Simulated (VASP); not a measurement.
A run of VASP 6.6.1:

Contents of INCAR:

```
PREC     = Accurate       # precision mode
ENCUT    = 520            # plane-wave cutoff, eV
EDIFF    = 1E-7           # SCF threshold, eV
ISMEAR   = 0              # smearing method
SIGMA    = 0.1            # smearing width, eV
LREAL    = Auto         
LASPH    = True           # aspherical terms in the spheres
NELM     = 80             # most SCF steps
ALGO     = Normal         # electronic algorithm
ISIF     = 2              # what is computed and relaxed
LWAVE    = False          # write WAVECAR
LCHARG   = True           # write CHGCAR
GGA      = PE             # functional
LELF     = True           # ELF
LVHAR    = True         
NBANDS   = 126            # bands
```

File KPOINTS:

```
regular mesh
0
Gamma
  3 3 3
```

POSCAR

```
Mo16H
1.0
    6.3000000000      0.0000000000      0.0000000000
    0.0000000000      6.3000000000      0.0000000000
    0.0000000000      0.0000000000      6.3000000000
Mo H
16 1
Direct
   -0.0009961905      0.0017877778      0.0003017460
    0.5006288889     -0.0000811111      0.0003006349
   -0.0104074603      0.5093222222      0.0003015873
   -0.0019841270     -0.0019357143      0.5003012698
    0.2526600000      0.2447349206      0.2667577778
    0.4988187302      0.5018647619      0.0003004762
    0.5035322222     -0.0027814286      0.5003026984
    0.7501552381      0.2509382540      0.2511903175
   -0.0012004762      0.5018600000      0.5003015873
    0.2495420635      0.7505168254      0.2513922222
    0.2526584127      0.2447352381      0.7338563492
    0.5021071429      0.5021425397      0.5003026984
    0.7482846032      0.7526885714      0.2513680952
    0.7501558730      0.2509377778      0.7494187302
    0.2495414286      0.7505169841      0.7492165079
    0.7482860317      0.7526884127      0.7492441270
    0.2145579365      0.3287214286      0.0003065079
```

Potentials or basis: VASP PAW PBE potentials, release 64 (Mo_sv, H).

Launch:

```bash
$ cat potpaw_PBE.64/Mo_sv/POTCAR potpaw_PBE.64/H/POTCAR > POTCAR
$ mpirun -np 1 vasp_std > vasp.out
```

Hardware: 1 thread of Intel Xeon 8259CL (shared host).

Question: How long does it take, and how much memory?

Answer: It took 30 min on 1 thread of Intel Xeon 8259CL, on a shared host, peak memory 0.49 GiB. Counts: scf iterations 20, k points 14.
